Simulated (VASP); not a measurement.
# TaAs (I4_1md) in VASP: further runs

TaAs is run at these levels: PBEsol; tasks: single point.

All numbers are computed with VASP 6.6.1; they aren't measurements. Logs are shortened: lines on timing, memory, paths and dates and some standing lists are left out, and cuts for length are marked.

**1. The cell of the first run**

Symmetry: I4_1md, No. 109, tetragonal system. The conventional cell has a = 3.456 Å, b = 3.456 Å, c = 11.739 Å, α = 90.00°, β = 90.00°, γ = 90.00°. Ta (site symmetry 2mm) has 6 As at 2.62 to 2.63 Å and 8 Ta at 3.41 to 3.46 Å within 3.5 Å. As (site symmetry 2mm) has 6 Ta at 2.62 to 2.63 Å and 8 As at 3.41 to 3.46 Å within 3.5 Å.

**2. Single point, PBEsol (17.53 Å³/atom)**

Input file INCAR:

```
PREC     = Accurate       # precision mode
ENCUT    = 520            # plane-wave cutoff, eV
EDIFF    = 1E-7           # SCF threshold, eV
ISMEAR   = 0              # smearing method
SIGMA    = 0.1            # smearing width, eV
LREAL    = False          # projectors in reciprocal space
LASPH    = True           # aspherical terms in the spheres
NELM     = 100            # most SCF steps
ALGO     = Normal         # electronic algorithm
ISIF     = 2              # what is computed and relaxed
LWAVE    = False          # write WAVECAR
LCHARG   = True           # write CHGCAR
GGA      = PS             # functional
LELF     = True           # ELF
LVHAR    = True         
NBANDS   = 24             # bands
```

Input file KPOINTS:

```
regular mesh
0
Gamma
  18 18 18
```

Input file POSCAR:

```
TaAs
1.0
   -1.7282358517      1.7282358517      5.8694010942
    1.7282358517     -1.7282358517      5.8694010942
    1.7282358517      1.7282358517     -5.8694010942
Ta As
2 2
Direct
    0.5001100118      1.0001100118      0.5000000000
    0.7501100118      0.7501100118      0.0000000000
    0.0824894082      0.5824894082      0.5000000000
    0.3324894082      0.3324894082      0.0000000000
```

Potentials or basis: VASP PAW PBE potentials, release 64 (Ta_pv, As).

Launch:

```sh
cat potpaw_PBE.64/Ta_pv/POTCAR potpaw_PBE.64/As/POTCAR > POTCAR
mpirun -np 1 vasp_std > vasp.out
```

OUTCAR:

```text
PREC = Accurate
   ENCUT = 520
   EDIFF = 1E-7
   ISMEAR = 0
   LREAL = False
   LASPH = True
   NELM = 100
   ISIF = 2
   GGA = PS

 ion  position               nearest neighbor table
   1  0.500  0.000  0.500-   4 2.62   4 2.62   3 2.63   3 2.63   3 2.63   3 2.63   2 3.41   2 3.41
                             2 3.41   2 3.41
   2  0.750  0.750  0.000-   3 2.62   3 2.62   4 2.63   4 2.63   4 2.63   4 2.63   1 3.41   1 3.41
                             1 3.41   1 3.41
   3  0.082  0.582  0.500-   2 2.62   2 2.62   1 2.63   1 2.63   1 2.63   1 2.63
   4  0.332  0.332  0.000-   1 2.62   1 2.62   2 2.63   2 2.63   2 2.63   2 2.63

  LATTYP: Found a body centered tetragonal cell.
 ALAT       =     3.4564717034
 C/A-ratio  =     3.3961806130

  Lattice vectors:

 A1 = (  -1.7282358517,   1.7282358517,   5.8694010942)
 A2 = (   1.7282358517,  -1.7282358517,   5.8694010942)
 A3 = (   1.7282358517,   1.7282358517,  -5.8694010942)

Analysis of symmetry for initial positions (statically):
=====================================================================
 Subroutine PRICEL returns:
 Original cell was already a primitive cell.

 Routine SETGRP: Setting up the symmetry group for a
 body centered tetragonal supercell.

 Subroutine GETGRP returns: Found  8 space group operations
 (whereof  4 operations were pure point group operations)
 out of a pool of 16 trial point group operations.

The static configuration has the point symmetry C_2v.
 The point group associated with its full space group is C_4v.

Analysis of symmetry for dynamics (positions and initial velocities):
=====================================================================
 Subroutine PRICEL returns:
 Original cell was already a primitive cell.

 Routine SETGRP: Setting up the symmetry group for a
 body centered tetragonal supercell.

 Subroutine GETGRP returns: Found  8 space group operations
 (whereof  4 operations were pure point group operations)
 out of a pool of 16 trial point group operations.

The dynamic configuration has the point symmetry C_2v.
 The point group associated with its full space group is C_4v.

 Subroutine INISYM returns: Found  8 space group operations
 (whereof  4 operations are pure point group operations),
 and found     1 'primitive' translations

----------------------------------------------------------------------------------------

                                     Primitive cell

  volume of cell :      70.1229

  direct lattice vectors                    reciprocal lattice vectors
    -1.728235852  1.728235852  5.869401094     0.000000000  0.289312364  0.085187567
     1.728235852 -1.728235852  5.869401094     0.289312364  0.000000000  0.085187567
     1.728235852  1.728235852 -5.869401094     0.289312364  0.289312364  0.000000000

  length of vectors
     6.357945228  6.357945228  6.357945228     0.301593378  0.301593378  0.409149469

  position of ions in fractional coordinates (direct lattice)
     0.500110012  0.000110012  0.500000000
     0.750110012  0.750110012  0.000000000
     0.082489408  0.582489408  0.500000000
     0.332489408  0.332489408  0.000000000

  ion indices of the primitive-cell ions
   primitive index   ion index
                 1           1
                 2           2
                 3           3
                 4           4

----------------------------------------------------------------------------------------

 KPOINTS: regular mesh

Automatic generation of k-mesh.
 Grid dimensions read from file:
 generate k-points for:   18   18   18

 Generating k-lattice:

  Cartesian coordinates                     Fractional coordinates (reciprocal lattice)
     0.000000000  0.016072909  0.004732643     0.055555556 -0.000000000  0.000000000
     0.016072909  0.000000000  0.004732643    -0.000000000  0.055555556  0.000000000
     0.016072909  0.016072909  0.000000000     0.000000000  0.000000000  0.055555556

  Length of vectors
     0.016755188  0.016755188  0.022730526

  Shift w.r.t. Gamma in fractional coordinates (k-lattice)
     0.000000000  0.000000000  0.000000000

 Subroutine IBZKPT returns following result:
 ===========================================

 Found    480 irreducible k-points:

 Following reciprocal coordinates:
            Coordinates               Weight
  0.000000  0.000000  0.000000      1.000000
  0.055556 -0.000000  0.000000      8.000000
  0.111111 -0.000000  0.000000      8.000000
  0.166667 -0.000000  0.000000      8.000000
  0.222222  0.000000  0.000000      8.000000
  0.277778 -0.000000  0.000000      8.000000
[... 16 lines left out ...]
 -0.277778  0.055556  0.000000     16.000000
 -0.222222  0.055556  0.000000     16.000000
 [... further k-points ...]
   k-points           NKPTS =    480   k-points in BZ     NKDIM =    480   number of bands    NBANDS=     24
   number of dos      NEDOS =    301   number of ions     NIONS =      4
   total plane-waves  NPLWV = 110592
   dimension x,y,z NGX =    48 NGY =   48 NGZ =   48
   dimension x,y,z NGXF=    96 NGYF=   96 NGZF=   96
   ions per type =               2   2
   NGX,Y,Z   is equivalent  to a cutoff of  12.55, 12.55, 12.55 a.u.
   NGXF,Y,Z  is equivalent  to a cutoff of  25.10, 25.10, 25.10 a.u.
 SYSTEM =  unknown system
   PREC   = accura    normal or accurate (medium, high low for compatibility)
   ISTART =      0    job   : 0-new  1-cont  2-samecut
   ICHARG =      2    charge: 1-file 2-atom 10-const
   ISPIN  =      1    spin polarized calculation?
   LNONCOLLINEAR =      F non collinear calculations
   LSORBIT =      F    spin-orbit coupling
   LASPH  =      T    aspherical Exc in radial PAW
   ENCUT  =  520.0 eV  38.22 Ry    6.18 a.u.  11.82 11.82 11.82*2*pi/ulx,y,z
   NELM   =    100;   NELMIN=  2; NELMDL= -5     # of ELM steps
   EDIFF  = 0.1E-06   stopping-criterion for ELM
   LREAL  =      F    real-space projection
   EDIFFG = 0.1E-05   stopping-criterion for IOM
   NSW    =      0    number of steps for IOM
   IBRION =     -1    ionic relax: 0-MD 1-quasi-New 2-CG
   NFREE  =      0    steps in history (QN), initial steepest desc. (CG)
   ISIF   =      2    stress and relaxation
   ISYM   =      2    0-nonsym 1-usesym 2-fastsym
   POTIM  = 0.5000    time-step for ionic-motion
   TEBEG  =    0.0;   TEEND  =   0.0 temperature during run
   PSTRESS=    0.0 pullay stress
   NELECT =      32.0000    total number of electrons
   NUPDOWN=      -1.0000    fix difference up-down
   EMIN   =  10.00;   EMAX   =-10.00  energy-range for DOS
   EFERMI =   0.00;   METHOD = LEGACY
   ISMEAR =     0;   SIGMA  =   0.10  broadening in eV -4-tet -1-fermi 0-gaus
   EFERMI_NEDOS =   21; number of points for ismear=-14 and -15
   IALGO  =     38    algorithm
   IMIX   =      4    mixing-type and parameters
     AMIX     =   0.40;   BMIX     =  1.00
     AMIX_MAG =   1.60;   BMIX_MAG =  1.00
  volume/ion in A,a.u.               =      17.53       118.30
  Fermi-wavevector in a.u.,A,eV,Ry     =   1.260390  2.381791 21.613977  1.588583
  Thomas-Fermi vector in A             =   2.393902
   LORBIT       =      0    0 simple, 1 ext, 2 COOP (PROOUT), +10 PAW based schemes
   GGA     = PS    functional components
   LHFCALC =     F    Hartree Fock is set to
   AEXX    =    0.0000 exact exchange contribution
   IVDW    =     0    specifies the selected vdW correction
   LEPSILON=     F    determine dielectric tensor
   LRPA    =     F    only Hartree local field effects (RPA)
 non-spin polarized calculation
 Gauss-broadening in eV      SIGMA  =   0.10
  energy-cutoff  :      520.00
  volume of cell :       70.12
 maximum number of plane-waves:      1914
   NGX = 23   NGY = 23   NGZ = 23

 number of electron      32.0000002 magnetization

 Free energy of the ion-electron system (eV)
  ---------------------------------------------------
  ext. energy  EPLUGINS =         0.00000000
  ---------------------------------------------------
  free energy    TOTEN  =       -37.70461776 eV

  energy without entropy =      -37.70292975  energy(sigma->0) =      -37.70377375

 E-fermi :   6.7377     XC(G=0): -11.9758

 val. band max:        6.7354873130   @ k =  -0.3333   0.4444   0.3333
 cond. band min:       6.7420846600   @ k =  -0.2222   0.2778   0.2222
 fundamental gap:      0.0065973471
 Fermi energy:         6.7376762474

 k-point     1 :       0.0000    0.0000    0.0000
  band No.  band energies     occupation
      1     -28.1997      2.00000
      2     -28.1646      2.00000
      3     -28.1646      2.00000
      4     -28.0167      2.00000
      5     -28.0167      2.00000
      6     -27.9666      2.00000
[... 16 lines left out ...]
     23      10.7936      0.00000
     24      10.7945      0.00000

 k-point     2 :       0.0556   -0.0000    0.0000
  band No.  band energies     occupation
      1     -28.1986      2.00000
      2     -28.1686      2.00000
      3     -28.1641      2.00000
      4     -28.0213      2.00000
      5     -28.0162      2.00000
      6     -27.9670      2.00000
[... 16 lines left out ...]
     23      10.4394      0.00000
     24      10.9450      0.00000

 k-point     3 :       0.1111   -0.0000    0.0000
  band No.  band energies     occupation
      1     -28.1985      2.00000
      2     -28.1774      2.00000
      3     -28.1629      2.00000
      4     -28.0342      2.00000
      5     -28.0147      2.00000
      6     -27.9685      2.00000
[... 16 lines left out ...]
     23      10.5603      0.00000
     24      11.3438      0.00000
[... 514 lines left out ...]
 k-point    23 :      -0.2778    0.0556    0.0000
  band No.  band energies     occupation
      1     -28.2626      2.00000
      2     -28.1651      2.00000
      3     -28.1555      2.00000
      4     -28.0974      2.00000
      5     -28.0113      2.00000
      6     -27.9792      2.00000
[... 16 lines left out ...]
     23      11.4629      0.00000
     24      12.5426      0.00000

 k-point    24 :      -0.2222    0.0556    0.0000
  band No.  band energies     occupation
      1     -28.2356      2.00000
      2     -28.1720      2.00000
      3     -28.1606      2.00000
      4     -28.0755      2.00000
      5     -28.0142      2.00000
      6     -27.9735      2.00000
[... 16 lines left out ...]
     23      11.3531      0.00000
     24      12.0796      0.00000

 [... further k-points ...]

------------------------ aborting loop because EDIFF is reached ----------------------------------------

  FORCE on cell =-STRESS in cart. coord.  units (eV):
  Direction    XX          YY          ZZ          XY          YZ          ZX
  --------------------------------------------------------------------------------------
  -------------------------------------------------------------------------------------
  Total       -2.0256702     -2.0256702     -2.0806380      0.0000000      0.0000000      0.0000000
  in kB      -46.2827890    -46.2827890    -47.5387001      0.0000000      0.0000000      0.0000000
  external PRESSURE =     -46.7014260 kB  Pullay stress =       0.0000000 kB

 VOLUME and BASIS-vectors are now :
 -----------------------------------------------------------------------------
  energy-cutoff  :      520.00
  volume of cell :       70.12
      direct lattice vectors                 reciprocal lattice vectors
    -1.728235852  1.728235852  5.869401094     0.000000000  0.289312364  0.085187567
     1.728235852 -1.728235852  5.869401094     0.289312364  0.000000000  0.085187567
     1.728235852  1.728235852 -5.869401094     0.289312364  0.289312364  0.000000000

 POSITION                                       TOTAL-FORCE (eV/Angst)
 -----------------------------------------------------------------------------------
      0.00000      1.72824      0.00129         0.000000      0.000000      0.002788
      0.00000      0.00000      8.80539         0.000000      0.000000      0.002788
      1.72824     -0.00000      0.96833        -0.000000      0.000000     -0.002788
      0.00000      0.00000      3.90303         0.000000     -0.000000     -0.002788
 -----------------------------------------------------------------------------------
    total drift:                                0.000000      0.000000      0.000016

  FREE ENERGIE OF THE ION-ELECTRON SYSTEM (eV)
  ---------------------------------------------------
  free  energy   TOTEN  =       -37.7046177592 eV

  energy  without entropy=      -37.7029297497  energy(sigma->0) =      -37.70377375
```

Run time: 23 min. Hardware: 1 thread of Intel Xeon Platinum 8488C (Sapphire Rapids), shared host; peak memory 0.88 GiB.

What came out:

* Free energy: -37.7046 eV
* Pressure: -4.7 GPa
* Band gap on the k mesh: zero (bands 16 and 17 overlap by 0.02 eV)

Forces on the atoms (eV/Å):
```
Ta   0.000  0.000  0.003
Ta   0.000  0.000  0.003
As   0.000  0.000 -0.003
As   0.000  0.000 -0.003
```

Stress tensor (GPa, compression positive):
```
-4.63  0.00  0.00
 0.00 -4.63  0.00
 0.00  0.00 -4.75
```

Caveat: the cell stands under tension; the PAW data sets were made with another functional, which shifts forces and pressure a little; spin-orbit coupling is left out, which moves the levels of the heavy elements.

**3. Single point, PBEsol (18.04 Å³/atom)**

This run uses another cell than the first one, of 18.04 Å³/atom.

Input file INCAR:

```
SYSTEM = TaAs
  PREC = Accurate
  ENCUT = 520
  EDIFF = 1E-6
  ISMEAR = 0
  SIGMA = 0.1
  LREAL = .False.
  LASPH = .True.
  NELM = 100
  ALGO = Normal
  ISIF = 2
  LWAVE = .False.
  LCHARG = .False.
  GGA = PS
  NBANDS = 24
```

Input file KPOINTS:

```
regular mesh
0
Gamma
  18 18 18
  0 0 0
```

Input file POSCAR:

```
TaAs
1.0
   -1.7419419933      1.7419419933      5.9456737060
    1.7419419933     -1.7419419933      5.9456737060
    1.7419419933      1.7419419933     -5.9456737060
Ta As
2 2
Direct
    0.4999436533      0.9999436533      0.5000000000
    0.7499436533      0.7499436533      0.0000000000
    0.0826557667      0.5826557667      0.5000000000
    0.3326557667      0.3326557667      0.0000000000
```

Potentials or basis: VASP PAW PBE potentials, release 64 (Ta_pv, As).

Launch:

```sh
cat potpaw_PBE.64/Ta_pv/POTCAR potpaw_PBE.64/As/POTCAR > POTCAR
mpirun -np 1 vasp_std > vasp.out
```

It took 26 min on 1 thread of Intel Xeon Platinum 8488C (Sapphire Rapids), shared host; peak memory 0.9 GiB.

It converged, with:

```
Free energy            : -37.6155 eV
Pressure               : -9.2 GPa
Largest force          : 0.003 eV/Å
Band gap on the k mesh : zero (bands 16 and 17 overlap by 0.04 eV)
```

Forces on the atoms (eV/Å):
```
Ta   0.000  0.000  0.003
Ta   0.000  0.000  0.003
As   0.000  0.000 -0.003
As   0.000  0.000 -0.003
```

Stress tensor (GPa, compression positive):
```
-9.19  0.00  0.00
 0.00 -9.19  0.00
 0.00  0.00 -9.29
```

Levels at points of the mesh, in eV from the Fermi level:
```csv
k point,band 13,band 14,band 15,band 16,band 17,band 18,band 19,band 20
"(0.00, 0.00, 0.00)",-2.24,-1.87,-1.59,-1.59,0.88,1.50,2.21,2.96
"(0.50, 0.00, 0.00)",-2.35,-2.27,-1.51,-0.28,0.13,1.31,2.12,2.33
"(0.50, 0.50, 0.00)",-3.13,-3.13,-1.09,-1.09,2.65,2.65,2.91,2.91
"(0.50, 0.50, 0.50)",-2.67,-2.67,-0.92,-0.92,1.17,1.17,2.17,2.17
```

Caveat: the cell stands under tension; the PAW data sets were made with another functional, which shifts forces and pressure a little; spin-orbit coupling is left out, which moves the levels of the heavy elements.
